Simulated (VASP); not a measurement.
# Cs (P6_3/mmc) in VASP: notebook

The runs below take Cs through single point, with PBEsol.

All numbers are computed with VASP 6.6.1; they aren't measurements. Logs are shortened: lines on timing, memory, paths and dates and some standing lists are left out, and cuts for length are marked.

### Step 1. The cell of the first run

It takes space group P6_3/mmc (No. 194, hexagonal). The conventional cell has a = 5.566 Å, b = 5.566 Å, c = 9.258 Å, α = 90.00°, β = 90.00°, γ = 120.00°.

This isn't the form of Cs at room conditions, which is bcc.

### Step 2. Single point, PBEsol

INCAR

```
SYSTEM = Cs
ALGO = Normal ; EDIFF = 1E-6
ENCUT = 500 ; GGA = PS
GGA_COMPAT = .False. ; ISIF = 2
ISMEAR = 1 ; LASPH = .True.
LCHARG = .False. ; LREAL = .False.
LWAVE = .False. ; NBANDS = 16
NELM = 120 ; PREC = Accurate
SIGMA = 0.1
```

KPOINTS

```
k-points
0
Gamma
  6 6 3
  0 0 0
```

POSCAR

```
Cs
1.0
    5.5663060500      0.0000000000      0.0000000000
   -2.7831530300      4.8205624500      0.0000000000
    0.0000000000      0.0000000000      9.2584789600
Cs
2
Direct
    0.3333333333      0.6666666667      0.2500000000
    0.6666666667      0.3333333333      0.7500000000
```

Potentials or basis: VASP PAW PBE potentials, release 64 (Cs_sv).

Run with:

```console
> cat potpaw_PBE.64/Cs_sv/POTCAR > POTCAR
> mpirun -np 1 vasp_std > vasp.out
```

OUTCAR:

```text
SYSTEM = Cs
   EDIFF = 1E-6
   ENCUT = 500
   GGA = PS
   ISIF = 2
   ISMEAR = 1
   LASPH = .True.
   LREAL = .False.
   NELM = 120
   PREC = Accurate

 ion  position               nearest neighbor table
   1  0.333  0.667  0.250-
   2  0.667  0.333  0.750-

  LATTYP: Found a hexagonal cell.
 ALAT       =     5.5663060500
 C/A-ratio  =     1.6633075646

  Lattice vectors:

 A1 = (   5.5663060500,   0.0000000000,   0.0000000000)
 A2 = (  -2.7831530300,   4.8205624500,   0.0000000000)
 A3 = (   0.0000000000,   0.0000000000,   9.2584789600)

Analysis of symmetry for initial positions (statically):
=====================================================================
 Subroutine PRICEL returns:
 Original cell was already a primitive cell.

 Routine SETGRP: Setting up the symmetry group for a
 hexagonal supercell.

 Subroutine GETGRP returns: Found 24 space group operations
 (whereof 12 operations were pure point group operations)
 out of a pool of 24 trial point group operations.

The static configuration has the point symmetry D_3d.
 The point group associated with its full space group is D_6h.

Analysis of symmetry for dynamics (positions and initial velocities):
=====================================================================
 Subroutine PRICEL returns:
 Original cell was already a primitive cell.

 Routine SETGRP: Setting up the symmetry group for a
 hexagonal supercell.

 Subroutine GETGRP returns: Found 24 space group operations
 (whereof 12 operations were pure point group operations)
 out of a pool of 24 trial point group operations.

The dynamic configuration has the point symmetry D_3d.
 The point group associated with its full space group is D_6h.

 Subroutine INISYM returns: Found 24 space group operations
 (whereof 12 operations are pure point group operations),
 and found     1 'primitive' translations

----------------------------------------------------------------------------------------

                                     Primitive cell

  volume of cell :     248.4302

  direct lattice vectors                    reciprocal lattice vectors
     5.566306050  0.000000000  0.000000000     0.179652357  0.103722337  0.000000000
    -2.783153030  4.820562450  0.000000000     0.000000000  0.207444673  0.000000000
     0.000000000  0.000000000  9.258478960     0.000000000  0.000000000  0.108009102

  length of vectors
     5.566306050  5.566306057  9.258478960     0.207444673  0.207444673  0.108009102

  position of ions in fractional coordinates (direct lattice)
     0.333333333  0.666666667  0.250000000
     0.666666667  0.333333333  0.750000000

  ion indices of the primitive-cell ions
   primitive index   ion index
                 1           1
                 2           2

----------------------------------------------------------------------------------------

 KPOINTS: k-points

Automatic generation of k-mesh.
 Grid dimensions read from file:
 generate k-points for:    6    6    3

 Generating k-lattice:

  Cartesian coordinates                     Fractional coordinates (reciprocal lattice)
     0.029942059  0.017287056  0.000000000     0.166666667 -0.000000000  0.000000000
     0.000000000  0.034574112  0.000000000     0.000000000  0.166666667  0.000000000
     0.000000000  0.000000000  0.036003034     0.000000000  0.000000000  0.333333333

  Length of vectors
     0.034574112  0.034574112  0.036003034

  Shift w.r.t. Gamma in fractional coordinates (k-lattice)
     0.000000000  0.000000000  0.000000000

 Subroutine IBZKPT returns following result:
 ===========================================

 Found     14 irreducible k-points:

 Following reciprocal coordinates:
            Coordinates               Weight
  0.000000  0.000000  0.000000      1.000000
  0.166667 -0.000000  0.000000      6.000000
  0.333333 -0.000000  0.000000      6.000000
  0.500000  0.000000  0.000000      3.000000
  0.166667  0.166667  0.000000      6.000000
  0.333333  0.166667  0.000000     12.000000
  0.333333  0.333333  0.000000      2.000000
  0.000000  0.000000  0.333333      2.000000
  0.166667 -0.000000  0.333333     12.000000
  0.333333 -0.000000  0.333333     12.000000
  0.500000  0.000000  0.333333      6.000000
  0.166667  0.166667  0.333333     12.000000
  0.333333  0.166667  0.333333     24.000000
  0.333333  0.333333  0.333333      4.000000
   k-points           NKPTS =     14   k-points in BZ     NKDIM =     14   number of bands    NBANDS=     16
   number of dos      NEDOS =    301   number of ions     NIONS =      2
   total plane-waves  NPLWV = 123480
   dimension x,y,z NGX =    42 NGY =   42 NGZ =   70
   dimension x,y,z NGXF=    84 NGYF=   84 NGZF=  140
   ions per type =               2
   NGX,Y,Z   is equivalent  to a cutoff of  12.54, 12.54, 12.57 a.u.
   NGXF,Y,Z  is equivalent  to a cutoff of  25.09, 25.09, 25.14 a.u.
 SYSTEM =  Cs
   PREC   = accura    normal or accurate (medium, high low for compatibility)
   ISTART =      0    job   : 0-new  1-cont  2-samecut
   ICHARG =      2    charge: 1-file 2-atom 10-const
   ISPIN  =      1    spin polarized calculation?
   LNONCOLLINEAR =      F non collinear calculations
   LSORBIT =      F    spin-orbit coupling
   LASPH  =      T    aspherical Exc in radial PAW
   ENCUT  =  500.0 eV  36.75 Ry    6.06 a.u.  10.15 10.15 16.88*2*pi/ulx,y,z
   NELM   =    120;   NELMIN=  2; NELMDL= -5     # of ELM steps
   EDIFF  = 0.1E-05   stopping-criterion for ELM
   LREAL  =      F    real-space projection
   EDIFFG = 0.1E-04   stopping-criterion for IOM
   NSW    =      0    number of steps for IOM
   IBRION =     -1    ionic relax: 0-MD 1-quasi-New 2-CG
   NFREE  =      0    steps in history (QN), initial steepest desc. (CG)
   ISIF   =      2    stress and relaxation
   ISYM   =      2    0-nonsym 1-usesym 2-fastsym
   POTIM  = 0.5000    time-step for ionic-motion
   TEBEG  =    0.0;   TEEND  =   0.0 temperature during run
   PSTRESS=    0.0 pullay stress
   NELECT =      18.0000    total number of electrons
   NUPDOWN=      -1.0000    fix difference up-down
   EMIN   =  10.00;   EMAX   =-10.00  energy-range for DOS
   EFERMI =   0.00;   METHOD = LEGACY
   ISMEAR =     1;   SIGMA  =   0.10  broadening in eV -4-tet -1-fermi 0-gaus
   EFERMI_NEDOS =   21; number of points for ismear=-14 and -15
   IALGO  =     38    algorithm
   IMIX   =      4    mixing-type and parameters
     AMIX     =   0.40;   BMIX     =  1.00
     AMIX_MAG =   1.60;   BMIX_MAG =  1.00
  volume/ion in A,a.u.               =     124.22       838.24
  Fermi-wavevector in a.u.,A,eV,Ry     =   0.682492  1.289723  6.337529  0.465795
  Thomas-Fermi vector in A             =   1.761581
   LORBIT       =      0    0 simple, 1 ext, 2 COOP (PROOUT), +10 PAW based schemes
   GGA     = PS    functional components
   LHFCALC =     F    Hartree Fock is set to
   AEXX    =    0.0000 exact exchange contribution
   IVDW    =     0    specifies the selected vdW correction
   LEPSILON=     F    determine dielectric tensor
   LRPA    =     F    only Hartree local field effects (RPA)
 non-spin polarized calculation
 Methfessel and Paxton  Order N= 1 SIGMA  =   0.10
  energy-cutoff  :      500.00
  volume of cell :      248.43
 maximum number of plane-waves:      6330
 NGX is ok and might be reduce to    42

 number of electron      18.0000000 magnetization

 Free energy of the ion-electron system (eV)
  ---------------------------------------------------
  ext. energy  EPLUGINS =         0.00000000
  ---------------------------------------------------
  free energy    TOTEN  =        -1.83822594 eV

  energy without entropy =       -1.83275844  energy(sigma->0) =       -1.83640344

 E-fermi :   0.1910     XC(G=0):  -5.2798

 val. band max:        0.1464806117   @ k =   0.0000   0.0000   0.0000
 cond. band min:       0.1942692061   @ k =   0.5000   0.0000   0.0000
 fundamental gap:      0.0477885944
 Fermi energy:         0.1909564751

 k-point     1 :       0.0000    0.0000    0.0000
  band No.  band energies     occupation
      1     -23.6962      2.00000
      2     -23.6925      2.00000
      3     -10.5271      2.00000
      4     -10.4397      2.00000
      5     -10.4397      2.00000
      6     -10.4279      2.00000
[... 8 lines left out ...]
     15       2.8508      0.00000
     16       2.8508      0.00000

 k-point     2 :       0.1667   -0.0000    0.0000
  band No.  band energies     occupation
      1     -23.6952      2.00000
      2     -23.6919      2.00000
      3     -10.5183      2.00000
      4     -10.4609      2.00000
      5     -10.4483      2.00000
      6     -10.4461      2.00000
[... 8 lines left out ...]
     15       2.7877      0.00000
     16       2.8246      0.00000

 k-point     3 :       0.3333   -0.0000    0.0000
  band No.  band energies     occupation
      1     -23.6932      2.00000
      2     -23.6910      2.00000
      3     -10.5034      2.00000
      4     -10.4973      2.00000
      5     -10.4899      2.00000
      6     -10.4584      2.00000
[... 8 lines left out ...]
     15       2.6417      0.00000
     16       3.2782      0.00000

 k-point     4 :       0.5000    0.0000    0.0000
  band No.  band energies     occupation
      1     -23.6920      2.00000
      2     -23.6907      2.00000
      3     -10.5248      2.00000
      4     -10.5100      2.00000
      5     -10.4822      2.00000
      6     -10.4643      2.00000
[... 8 lines left out ...]
     15       2.5162      0.00000
     16       3.5884      0.00000

 k-point     5 :       0.1667    0.1667    0.0000
  band No.  band energies     occupation
      1     -23.6937      2.00000
      2     -23.6912      2.00000
      3     -10.5033      2.00000
      4     -10.4848      2.00000
      5     -10.4825      2.00000
      6     -10.4549      2.00000
[... 8 lines left out ...]
     15       2.5376      0.00000
     16       3.0609      0.00000

 k-point     6 :       0.3333    0.1667    0.0000
  band No.  band energies     occupation
      1     -23.6920      2.00000
      2     -23.6907      2.00000
      3     -10.5135      2.00000
      4     -10.5013      2.00000
      5     -10.4824      2.00000
      6     -10.4728      2.00000
[... 8 lines left out ...]
     15       2.2245      0.00000
     16       3.0678      0.00000

 k-point     7 :       0.3333    0.3333    0.0000
  band No.  band energies     occupation
      1     -23.6910      2.00000
      2     -23.6910      2.00000
      3     -10.5059      2.00000
      4     -10.4925      2.00000
      5     -10.4925      2.00000
      6     -10.4778      2.00000
[... 8 lines left out ...]
     15       2.2444      0.00000
     16       2.9782      0.00000

 k-point     8 :       0.0000    0.0000    0.3333
  band No.  band energies     occupation
      1     -23.6953      2.00000
      2     -23.6934      2.00000
      3     -10.5028      2.00000
      4     -10.4532      2.00000
      5     -10.4364      2.00000
      6     -10.4364      2.00000
[... 8 lines left out ...]
     15       2.6817      0.00000
     16       2.6817      0.00000

 k-point     9 :       0.1667   -0.0000    0.3333
  band No.  band energies     occupation
      1     -23.6944      2.00000
      2     -23.6928      2.00000
      3     -10.5001      2.00000
      4     -10.4645      2.00000
      5     -10.4542      2.00000
      6     -10.4422      2.00000
[... 8 lines left out ...]
     15       2.7125      0.00000
     16       2.8318      0.00000

 k-point    10 :       0.3333   -0.0000    0.3333
  band No.  band energies     occupation
      1     -23.6926      2.00000
      2     -23.6915      2.00000
      3     -10.5129      2.00000
      4     -10.5022      2.00000
      5     -10.4698      2.00000
      6     -10.4534      2.00000
[... 8 lines left out ...]
     15       2.7905      0.00000
     16       3.1781      0.00000

 k-point    11 :       0.5000    0.0000    0.3333
  band No.  band energies     occupation
      1     -23.6916      2.00000
      2     -23.6910      2.00000
      3     -10.5301      2.00000
      4     -10.5217      2.00000
      5     -10.4649      2.00000
      6     -10.4589      2.00000
[... 8 lines left out ...]
     15       2.7249      0.00000
     16       3.3179      0.00000

 k-point    12 :       0.1667    0.1667    0.3333
  band No.  band energies     occupation
      1     -23.6931      2.00000
      2     -23.6918      2.00000
      3     -10.5032      2.00000
      4     -10.4901      2.00000
      5     -10.4674      2.00000
      6     -10.4568      2.00000
[... 8 lines left out ...]
     15       2.5591      0.00000
     16       2.9810      0.00000

 k-point    13 :       0.3333    0.1667    0.3333
  band No.  band energies     occupation
      1     -23.6916      2.00000
      2     -23.6910      2.00000
      3     -10.5191      2.00000
      4     -10.5126      2.00000
      5     -10.4752      2.00000
      6     -10.4654      2.00000
[... 8 lines left out ...]
     15       2.4234      0.00000
     16       3.1007      0.00000

 k-point    14 :       0.3333    0.3333    0.3333
  band No.  band energies     occupation
      1     -23.6910      2.00000
      2     -23.6910      2.00000
      3     -10.5061      2.00000
      4     -10.5061      2.00000
      5     -10.4989      2.00000
      6     -10.4848      2.00000
[... 8 lines left out ...]
     15       2.5264      0.00000
     16       3.2423      0.00000

------------------------ aborting loop because EDIFF is reached ----------------------------------------

  FORCE on cell =-STRESS in cart. coord.  units (eV):
  Direction    XX          YY          ZZ          XY          YZ          ZX
  --------------------------------------------------------------------------------------
  -------------------------------------------------------------------------------------
  Total       -0.2762269     -0.2762269     -0.3815662      0.0000000      0.0000000      0.0000000
  in kB       -1.7814440     -1.7814440     -2.4607983      0.0000000      0.0000000      0.0000000
  external PRESSURE =      -2.0078954 kB  Pullay stress =       0.0000000 kB

 VOLUME and BASIS-vectors are now :
 -----------------------------------------------------------------------------
  energy-cutoff  :      500.00
  volume of cell :      248.43
      direct lattice vectors                 reciprocal lattice vectors
     5.566306050  0.000000000  0.000000000     0.179652357  0.103722337  0.000000000
    -2.783153030  4.820562450  0.000000000     0.000000000  0.207444673  0.000000000
     0.000000000  0.000000000  9.258478960     0.000000000  0.000000000  0.108009102

 POSITION                                       TOTAL-FORCE (eV/Angst)
 -----------------------------------------------------------------------------------
     -0.00000      3.21371      2.31462        -0.000000      0.000000      0.000000
      2.78315      1.60685      6.94386         0.000000     -0.000000      0.000000
 -----------------------------------------------------------------------------------
    total drift:                                0.000000     -0.000000      0.000000

  FREE ENERGIE OF THE ION-ELECTRON SYSTEM (eV)
  ---------------------------------------------------
  free  energy   TOTEN  =        -1.8382259435 eV

  energy  without entropy=       -1.8327584374  energy(sigma->0) =       -1.83640344
```

Run time: 30 s. Hardware: 1 thread of Intel Xeon 8481C, shared host; peak memory 0.34 GiB.

Results:

* Free energy: -1.8382 eV
* Pressure: -0.2 GPa
* Band gap on the k mesh: zero (bands 9 and 10 overlap by 1.40 eV)

Levels at points of the mesh, in eV from the Fermi level:
```
           k point  band 7  band 8  band 9  band 10  band 11  band 12
(0.00, 0.00, 0.00)  -10.62  -10.62   -1.60    -0.04     0.66     2.33
(0.50, 0.00, 0.00)  -10.64  -10.63    0.00     0.34     0.82     1.00
```

Caveat: the PAW data sets were made with another functional, which shifts forces and pressure a little; spin-orbit coupling is left out, which moves the levels of the heavy elements.

(Part 1 of 2 ends here.)

The gap in the log of VASP goes by the Fermi energy; the results here count the filled bands.